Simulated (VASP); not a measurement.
ZrNbSe3:

```
Zr Nb Se
1.0
     4.65638    0.00000    0.00000
    -2.32819    4.03255    0.00000
     0.00000    0.00000    6.82433
Zr Nb Se
1 1 3
Direct
  0.33333 0.66667 0.00000
  0.66667 0.33333 0.50000
  0.66667 0.33333 0.21398
  0.66667 0.33333 0.78602
  0.00000 0.00000 0.50000
```

The cell was generated, and may not be a known phase.

* Program: VASP 6.6.1
* Task: relaxation of cell and atoms
* Functional: PBE
* Potentials or basis: VASP PAW PBE potentials, release 64 (Zr_sv, Nb_sv, Se)
* Cutoff: 590 eV
* k mesh: 6 × 6 × 4
* Occupations: gaussian, width 0.1 eV
* Spin: collinear spin, zero start
* Starting moments: [0.0, 0.0, 0.0, 0.0, 0.0] μB

At the start: pressure 22.7 GPa; volume 25.63 Å³/atom.

Task: Where does the relaxation end?

Result: Over 16 steps the energy falls by 2054.1 meV/atom and the volume is 25.31 Å³/atom (-1.2 %); space group P-6m2 (No. 187, to 0.1 Å) before and after; moment 0.13 μB per cell.

Step by step:
```
step  energy change (eV)  largest force (eV/Å)  pressure (GPa)  volume (Å³)
   1              0.0000               18.4222           22.70       128.14
   2             -3.2080               14.9981            8.86       182.62
   3             -4.4206               10.3312            5.43       178.46
   4             -4.9225                8.4561            3.71       175.94
   5             -6.2251                4.6080           -0.67       166.42
   6             -7.5032                4.9263           -5.68       148.64
   7             -7.6473                3.3843           -3.95       138.74
   8             -7.6425                4.6432           -5.48       144.31
   9             -7.6923                4.2261           -5.05       141.73
  10            -10.1278                1.3527            0.11       128.26
  11            -10.1323                1.2793            0.55       127.68
  12            -10.2363                0.5443           -1.20       129.08
  13            -10.2465                0.2253           -1.82       129.68
  14            -10.2653                0.1337            0.80       125.23
  15            -10.2698                0.0179           -0.04       126.55
  16            -10.2705                0.0104            0.02       126.54
```

Final structure:
```
Zr Nb Se
1.0
     4.14198    0.00000    0.00000
    -2.07099    3.58706    0.00000
     0.00000    0.00000    8.51706
Zr Nb Se
1 1 3
Cartesian
  0.0000 2.3914 0.0000
  2.0710 1.1957 4.2585
  2.0710 1.1957 1.5423
  2.0710 1.1957 6.9747
  -2.0710 3.5871 4.2585
```

Caveat: a cell axis changed by over 15 % at a fixed basis, so the end point is rough.

Time and hardware: the PBE cell relaxation behind this (5 atoms in its input) took 11 min of wall time on 8 MPI ranks of Intel Xeon Platinum 8488C (Sapphire Rapids). The command was `mpirun -np 8 vasp_std > vasp.out`. The host was shared, so the time is rough.
